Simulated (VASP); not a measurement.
# Ga2Te2O (P4/mmm) in VASP: a series of runs

Ga2Te2O is run at these levels: PBE; tasks: single point, relaxation of cell and atoms.

All numbers are computed with VASP 6.6.1; they aren't measurements. Logs are shortened: lines on timing, memory, paths and dates and some standing lists are left out, and cuts for length are marked.

## 1. The cell of the first run

The structure is tetragonal, space group P4/mmm (No. 123). The conventional cell has a = 3.394 Å, b = 3.394 Å, c = 10.370 Å, α = 90.00°, β = 90.00°, γ = 90.00°. Within 3.2 Å of Ga (site symmetry mmm) lie 4 Ga at 2.40 Å. Te (site symmetry 4mm) has 1 O at 2.01 Å within 2.7 Å. O (site symmetry 4/mmm) has 2 Te at 2.01 Å within 2.7 Å.

The cell was generated, and may not be a known phase.

## 2. Single point, PBE

File INCAR:

```
SYSTEM = Ga2Te2O
PREC = Accurate ; ENCUT = 600
EDIFF = 1E-6 ; ISMEAR = 0
SIGMA = 0.15 ; LREAL = .FALSE.
LASPH = .TRUE. ; NELM = 120
ALGO = Normal ; ISIF = 2
LWAVE = .FALSE. ; LCHARG = .FALSE.
GGA = PE ; NBANDS = 30
GGA_COMPAT = .FALSE.
```

File KPOINTS:

```
Automatic mesh
0
G
  3 3 2
  0 0 0
```

File POSCAR:

```
Ga2Te2O
1.0
    3.3935603236      0.0000000000      0.0000000000
    0.0000000000      3.3935603236      0.0000000000
    0.0000000000      0.0000000000     10.3703213249
Ga Te O
2 2 1
Direct
    0.5000000000      0.0000000000      0.0000000000
    0.0000000000      0.5000000000      0.0000000000
    0.0000000000      0.0000000000      0.3064164137
    0.0000000000      0.0000000000      0.6935835863
    0.0000000000      0.0000000000      0.5000000000
```

Potentials or basis: VASP PAW PBE potentials, release 64 (Ga_d, Te, O).

Started as:

```bash
> cat potpaw_PBE.64/Ga_d/POTCAR potpaw_PBE.64/Te/POTCAR potpaw_PBE.64/O/POTCAR > POTCAR
> mpirun -np 1 vasp_std > vasp.out
```

OUTCAR:

```text
SYSTEM = Ga2Te2O
   PREC = Accurate
   ENCUT = 600
   EDIFF = 1E-6
   ISMEAR = 0
   LREAL = .FALSE.
   LASPH = .TRUE.
   NELM = 120
   ISIF = 2
   GGA = PE

 ion  position               nearest neighbor table
   1  0.500  0.000  0.000-   2 2.40   2 2.40   2 2.40   2 2.40
   2  0.000  0.500  0.000-   1 2.40   1 2.40   1 2.40   1 2.40
   3  0.000  0.000  0.306-   5 2.01
   4  0.000  0.000  0.694-   5 2.01
   5  0.000  0.000  0.500-   3 2.01   4 2.01

  LATTYP: Found a simple tetragonal cell.
 ALAT       =     3.3935603236
 C/A-ratio  =     3.0558824173

  Lattice vectors:

 A1 = (   3.3935603236,   0.0000000000,   0.0000000000)
 A2 = (   0.0000000000,   3.3935603236,   0.0000000000)
 A3 = (   0.0000000000,   0.0000000000,  10.3703213249)

Analysis of symmetry for initial positions (statically):
=====================================================================
 Subroutine PRICEL returns:
 Original cell was already a primitive cell.

 Routine SETGRP: Setting up the symmetry group for a
 simple tetragonal supercell.

 Subroutine GETGRP returns: Found 16 space group operations
 (whereof 16 operations were pure point group operations)
 out of a pool of 16 trial point group operations.

The static configuration has the point symmetry D_4h.

Analysis of symmetry for dynamics (positions and initial velocities):
=====================================================================
 Subroutine PRICEL returns:
 Original cell was already a primitive cell.

 Routine SETGRP: Setting up the symmetry group for a
 simple tetragonal supercell.

 Subroutine GETGRP returns: Found 16 space group operations
 (whereof 16 operations were pure point group operations)
 out of a pool of 16 trial point group operations.

The dynamic configuration has the point symmetry D_4h.

 Subroutine INISYM returns: Found 16 space group operations
 (whereof 16 operations are pure point group operations),
 and found     1 'primitive' translations

----------------------------------------------------------------------------------------

                                     Primitive cell

  volume of cell :     119.4272

  direct lattice vectors                    reciprocal lattice vectors
     3.393560324  0.000000000  0.000000000     0.294675770  0.000000000  0.000000000
     0.000000000  3.393560324  0.000000000     0.000000000  0.294675770  0.000000000
     0.000000000  0.000000000 10.370321325     0.000000000  0.000000000  0.096429027

  length of vectors
     3.393560324  3.393560324 10.370321325     0.294675770  0.294675770  0.096429027

  position of ions in fractional coordinates (direct lattice)
     0.500000000  0.000000000  0.000000000
     0.000000000  0.500000000  0.000000000
     0.000000000  0.000000000  0.306416414
     0.000000000  0.000000000  0.693583586
     0.000000000  0.000000000  0.500000000

  ion indices of the primitive-cell ions
   primitive index   ion index
                 1           1
                 2           2
                 3           3
                 4           4
                 5           5

----------------------------------------------------------------------------------------

 KPOINTS: Automatic mesh

Automatic generation of k-mesh.
 Grid dimensions read from file:
 generate k-points for:    3    3    2

 Generating k-lattice:

  Cartesian coordinates                     Fractional coordinates (reciprocal lattice)
     0.098225257  0.000000000  0.000000000     0.333333333  0.000000000  0.000000000
     0.000000000  0.098225257  0.000000000     0.000000000  0.333333333  0.000000000
     0.000000000  0.000000000  0.048214514     0.000000000  0.000000000  0.500000000

  Length of vectors
     0.098225257  0.098225257  0.048214514

  Shift w.r.t. Gamma in fractional coordinates (k-lattice)
     0.000000000  0.000000000  0.000000000

 Subroutine IBZKPT returns following result:
 ===========================================

 Found      6 irreducible k-points:

 Following reciprocal coordinates:
            Coordinates               Weight
  0.000000  0.000000  0.000000      1.000000
  0.333333  0.000000  0.000000      4.000000
  0.333333  0.333333  0.000000      4.000000
  0.000000  0.000000  0.500000      1.000000
  0.333333  0.000000  0.500000      4.000000
  0.333333  0.333333  0.500000      4.000000
   k-points           NKPTS =      6   k-points in BZ     NKDIM =      6   number of bands    NBANDS=     30
   number of dos      NEDOS =    301   number of ions     NIONS =      5
   total plane-waves  NPLWV =  65856
   dimension x,y,z NGX =    28 NGY =   28 NGZ =   84
   dimension x,y,z NGXF=    56 NGYF=   56 NGZF=  168
   ions per type =               2   2   1
   NGX,Y,Z   is equivalent  to a cutoff of  13.72, 13.72, 13.47 a.u.
   NGXF,Y,Z  is equivalent  to a cutoff of  27.43, 27.43, 26.93 a.u.
 SYSTEM =  Ga2Te2O
   PREC   = accura    normal or accurate (medium, high low for compatibility)
   ISTART =      0    job   : 0-new  1-cont  2-samecut
   ICHARG =      2    charge: 1-file 2-atom 10-const
   ISPIN  =      1    spin polarized calculation?
   LNONCOLLINEAR =      F non collinear calculations
   LSORBIT =      F    spin-orbit coupling
   LASPH  =      T    aspherical Exc in radial PAW
   ENCUT  =  600.0 eV  44.10 Ry    6.64 a.u.   6.78  6.78 20.71*2*pi/ulx,y,z
   NELM   =    120;   NELMIN=  2; NELMDL= -5     # of ELM steps
   EDIFF  = 0.1E-05   stopping-criterion for ELM
   LREAL  =      F    real-space projection
   EDIFFG = 0.1E-04   stopping-criterion for IOM
   NSW    =      0    number of steps for IOM
   IBRION =     -1    ionic relax: 0-MD 1-quasi-New 2-CG
   NFREE  =      0    steps in history (QN), initial steepest desc. (CG)
   ISIF   =      2    stress and relaxation
   ISYM   =      2    0-nonsym 1-usesym 2-fastsym
   POTIM  = 0.5000    time-step for ionic-motion
   TEBEG  =    0.0;   TEEND  =   0.0 temperature during run
   PSTRESS=    0.0 pullay stress
   NELECT =      44.0000    total number of electrons
   NUPDOWN=      -1.0000    fix difference up-down
   EMIN   =  10.00;   EMAX   =-10.00  energy-range for DOS
   EFERMI =   0.00;   METHOD = LEGACY
   ISMEAR =     0;   SIGMA  =   0.15  broadening in eV -4-tet -1-fermi 0-gaus
   EFERMI_NEDOS =   21; number of points for ismear=-14 and -15
   IALGO  =     38    algorithm
   IMIX   =      4    mixing-type and parameters
     AMIX     =   0.40;   BMIX     =  1.00
     AMIX_MAG =   1.60;   BMIX_MAG =  1.00
  volume/ion in A,a.u.               =      23.89       161.19
  Fermi-wavevector in a.u.,A,eV,Ry     =   1.173612  2.217805 18.740196  1.377366
  Thomas-Fermi vector in A             =   2.310022
   LORBIT       =      0    0 simple, 1 ext, 2 COOP (PROOUT), +10 PAW based schemes
   GGA     = PE    functional components
   LHFCALC =     F    Hartree Fock is set to
   AEXX    =    0.0000 exact exchange contribution
   IVDW    =     0    specifies the selected vdW correction
   LEPSILON=     F    determine dielectric tensor
   LRPA    =     F    only Hartree local field effects (RPA)
 non-spin polarized calculation
 Gauss-broadening in eV      SIGMA  =   0.15
  energy-cutoff  :      600.00
  volume of cell :      119.43
 maximum number of plane-waves:      4026
 NGX is ok and might be reduce to    28

 number of electron      43.9999986 magnetization

 Free energy of the ion-electron system (eV)
  ---------------------------------------------------
  ext. energy  EPLUGINS =         0.00000000
  ---------------------------------------------------
  free energy    TOTEN  =       -17.59797495 eV

  energy without entropy =      -17.56085104  energy(sigma->0) =      -17.57941299

 E-fermi :   5.2171     XC(G=0):  -9.5104

 val. band max:        4.5845991640   @ k =   0.3333   0.3333   0.5000
 cond. band min:       5.2192232958   @ k =   0.3333   0.3333   0.0000
 fundamental gap:      0.6346241318
 Fermi energy:         5.2171358702

 k-point     1 :       0.0000    0.0000    0.0000
  band No.  band energies     occupation
      1     -13.7355      2.00000
      2     -11.4063      2.00000
      3     -11.1909      2.00000
      4     -11.0403      2.00000
      5     -10.7512      2.00000
      6     -10.7512      2.00000
[... 22 lines left out ...]
     29      11.0057      0.00000
     30      11.0584      0.00000

 k-point     2 :       0.3333    0.0000    0.0000
  band No.  band energies     occupation
      1     -13.6125      2.00000
      2     -11.1090      2.00000
      3     -10.9276      2.00000
      4     -10.8072      2.00000
      5     -10.6900      2.00000
      6     -10.6567      2.00000
[... 22 lines left out ...]
     29      11.8091      0.00000
     30      12.4494      0.00000

 k-point     3 :       0.3333    0.3333    0.0000
  band No.  band energies     occupation
      1     -13.5018      2.00000
      2     -11.1764      2.00000
      3     -10.8799      2.00000
      4     -10.8260      2.00000
      5     -10.7475      2.00000
      6     -10.7387      2.00000
[... 22 lines left out ...]
     29      10.5036      0.00000
     30      10.5400      0.00000

 k-point     4 :       0.0000    0.0000    0.5000
  band No.  band energies     occupation
      1     -13.7354      2.00000
      2     -11.4063      2.00000
      3     -11.1909      2.00000
      4     -11.0404      2.00000
      5     -10.7512      2.00000
      6     -10.7512      2.00000
[... 22 lines left out ...]
     29      10.8631      0.00000
     30      11.3256      0.00000

 k-point     5 :       0.3333    0.0000    0.5000
  band No.  band energies     occupation
      1     -13.6124      2.00000
      2     -11.1090      2.00000
      3     -10.9276      2.00000
      4     -10.8072      2.00000
      5     -10.6899      2.00000
      6     -10.6567      2.00000
[... 22 lines left out ...]
     29      11.6997      0.00000
     30      12.4849      0.00000

 k-point     6 :       0.3333    0.3333    0.5000
  band No.  band energies     occupation
      1     -13.5018      2.00000
      2     -11.1764      2.00000
      3     -10.8799      2.00000
      4     -10.8260      2.00000
      5     -10.7475      2.00000
      6     -10.7386      2.00000
[... 22 lines left out ...]
     29      10.1397      0.00000
     30      10.8986      0.00000

------------------------ aborting loop because EDIFF is reached ----------------------------------------

  FORCE on cell =-STRESS in cart. coord.  units (eV):
  Direction    XX          YY          ZZ          XY          YZ          ZX
  --------------------------------------------------------------------------------------
  -------------------------------------------------------------------------------------
  Total       -0.2095319     -0.2095319     -0.0936331      0.0000000      0.0000000      0.0000000
  in kB       -2.8109774     -2.8109774     -1.2561360      0.0000000      0.0000000      0.0000000
  external PRESSURE =      -2.2926969 kB  Pullay stress =       0.0000000 kB

 VOLUME and BASIS-vectors are now :
 -----------------------------------------------------------------------------
  energy-cutoff  :      600.00
  volume of cell :      119.43
      direct lattice vectors                 reciprocal lattice vectors
     3.393560324  0.000000000  0.000000000     0.294675770  0.000000000  0.000000000
     0.000000000  3.393560324  0.000000000     0.000000000  0.294675770  0.000000000
     0.000000000  0.000000000 10.370321325     0.000000000  0.000000000  0.096429027

 POSITION                                       TOTAL-FORCE (eV/Angst)
 -----------------------------------------------------------------------------------
      1.69678      0.00000      0.00000         0.000000     -0.000000      0.000000
      0.00000      1.69678      0.00000         0.000000     -0.000000      0.000000
      0.00000      0.00000      3.17764         0.000000     -0.000000      0.066138
      0.00000      0.00000      7.19268         0.000000      0.000000     -0.066138
      0.00000      0.00000      5.18516         0.000000     -0.000000      0.000000
 -----------------------------------------------------------------------------------
    total drift:                                0.000000      0.000000     -0.000000

  FREE ENERGIE OF THE ION-ELECTRON SYSTEM (eV)
  ---------------------------------------------------
  free  energy   TOTEN  =       -17.5979749451 eV

  energy  without entropy=      -17.5608510377  energy(sigma->0) =      -17.57941299
```

Run time: 22 s. Hardware: 1 thread of Intel Xeon (Emerald Rapids), shared host; peak memory 0.25 GiB.

Results:

```yaml
Free_energy: -17.5980 eV
Pressure: -0.2 GPa
Largest_force: 0.066 eV/Å
Band_gap_on_the_k_mesh: zero (bands 22 and 23 overlap by 2.65 eV)
```

Forces in eV/Å, atoms in the order of the input:
```
Ga   0.000  0.000  0.000
Ga   0.000  0.000  0.000
Te   0.000  0.000  0.066
Te   0.000  0.000 -0.066
O    0.000  0.000  0.000
```

Levels at points of the mesh, in eV from the Fermi level:
```csv
k point,band 18,band 19,band 20,band 21,band 22,band 23,band 24,band 25
"(0.00, 0.00, 0.00)",-2.36,-0.93,0.25,0.25,0.84,0.84,1.89,1.89
"(0.00, 0.00, 0.50)",-2.83,0.11,0.11,1.20,1.20,1.28,1.65,1.65
```

Caveat: the k points lie up to 0.62 Å⁻¹ apart, too coarse for converged energies and pressures of a metal; spin-orbit coupling is left out, which moves the levels of the heavy elements.

## 3. Relaxation of cell and atoms, PBE

This run uses another cell than the first one, of 22.45 Å³/atom.

File INCAR:

```
ALGO = Normal
EDIFF = 1E-7
EDIFFG = -0.08
ENCUT = 600
GGA = PE
GGA_COMPAT = False
IBRION = 2
ISIF = 3
ISMEAR = 0
LASPH = True
LCHARG = False
LREAL = False
LWAVE = False
NELM = 120
NELMIN = 4
NSW = 36
PREC = Accurate
SIGMA = 0.15
```

File KPOINTS:

```
k-points
0
Gamma
  3 3 2
```

File POSCAR:

```
Ga2Te2O
1.0
    3.7944627400      0.0000000000      0.0000000000
    0.0000000000      3.7944627400      0.0000000000
    0.0000000000      0.0000000000      7.7954719800
Ga Te O
2 2 1
Direct
    0.5000000000      0.5000000000      0.7966337400
    0.5000000000      0.5000000000      0.2033662600
    0.0000000000      0.0000000000      0.8325219600
    0.0000000000      0.0000000000      0.1674780400
    0.5000000000      0.5000000000      0.5000000000
```

Potentials or basis: VASP PAW PBE potentials, release 64 (Ga_d, Te, O).

Started as:

```bash
> cat potpaw_PBE.64/Ga_d/POTCAR potpaw_PBE.64/Te/POTCAR potpaw_PBE.64/O/POTCAR > POTCAR
> mpirun -np 1 vasp_std > vasp.out
```

It took 9.4 min on 1 thread of Intel Xeon (Emerald Rapids), shared host; peak memory 0.25 GiB.

Results (log left out):

```yaml
Free_energy: -19.2875 eV
Relaxed_volume: 24.46 Å³/atom
Relaxed_cell: a = 4.353 Å, b = 4.353 Å, c = 6.455 Å, α = 90.00°, β = 90.00°, γ = 90.00°
Space_group_after_relaxing_to_0.1_Å: P4/mmm (No. 123)
Energy_gained_by_relaxing: 723.1 meV/atom
Ionic_steps: 19
Pressure_after_relaxing: 0.0 GPa
Largest_force_after_relaxing: 0.030 eV/Å
Band_gap_on_the_k_mesh: zero (bands 22 and 23 overlap by 0.07 eV)
```

Forces in eV/Å, atoms in the order of the input:
```
Ga   0.000  0.000  0.003
Ga   0.000  0.000 -0.003
Te   0.000  0.000 -0.030
Te   0.000  0.000  0.030
O    0.000  0.000  0.000
```

Step by step:
```csv
step,energy change (eV),largest force (eV/Å),pressure (GPa),volume (Å³)
1,0.0000,3.0632,9.41,112.24
2,-2.4667,2.3149,-4.41,134.25
3,-2.6913,2.0532,-5.77,141.32
4,-2.3486,6.4582,8.78,128.35
5,-3.3905,0.3196,-1.62,134.69
6,-3.3934,0.4594,-1.38,134.46
7,-3.3940,0.5480,-1.23,134.32
8,-3.4480,0.5244,-0.58,130.67
9,-3.4896,1.1567,1.36,123.63
10,-3.5075,1.0854,1.28,122.80
11,-3.5394,0.8933,1.13,120.35
12,-3.5424,0.8137,1.11,119.27
13,-3.5674,0.5592,0.76,119.82
14,-3.6046,0.1242,-0.15,121.46
15,-3.6057,0.2492,-0.32,121.79
16,-3.6136,0.1369,0.19,121.70
17,-3.6137,0.1573,0.25,121.69
18,-3.6148,0.0906,0.14,121.96
19,-3.6154,0.0297,-0.01,122.32
```

Final structure:
```yaml
crystal:
  lattice:
    - [4.35333, 0.00000, 0.00000]
    - [0.00000, 4.35333, 0.00000]
    - [0.00000, 0.00000, 6.45463]
  atoms:
    - { symbol: Ga, position: [0.50000, 0.50000, 0.78389] }
    - { symbol: Ga, position: [0.50000, 0.50000, 0.21611] }
    - { symbol: Te, position: [0.00000, 0.00000, 0.79365] }
    - { symbol: Te, position: [0.00000, 0.00000, 0.20635] }
    - { symbol: O, position: [0.50000, 0.50000, 0.50000] }
```

Levels at points of the mesh, in eV from the Fermi level:
| k point | band 18 | band 19 | band 20 | band 21 | band 22 | band 23 | band 24 | band 25 | band 26 |
| --- | --- | --- | --- | --- | --- | --- | --- | --- | --- |
| (0.00, 0.00, 0.00) | -3.32 | -1.41 | -1.41 | -0.75 | -0.75 | 1.02 | 3.52 | 3.70 | 4.86 |
| (0.00, 0.00, 0.50) | -2.55 | -2.55 | -2.26 | -1.19 | -0.18 | -0.18 | 0.72 | 3.84 | 5.11 |

Caveat: the k points lie up to 0.49 Å⁻¹ apart in the final cell; semilocal functionals underestimate gaps, and a narrow one can read as zero; a cell axis changed by over 15 % at a fixed basis, so the end point is rough; spin-orbit coupling is left out, which moves the levels of the heavy elements.

The gap in the log of VASP goes by the Fermi energy; the results here count the filled bands.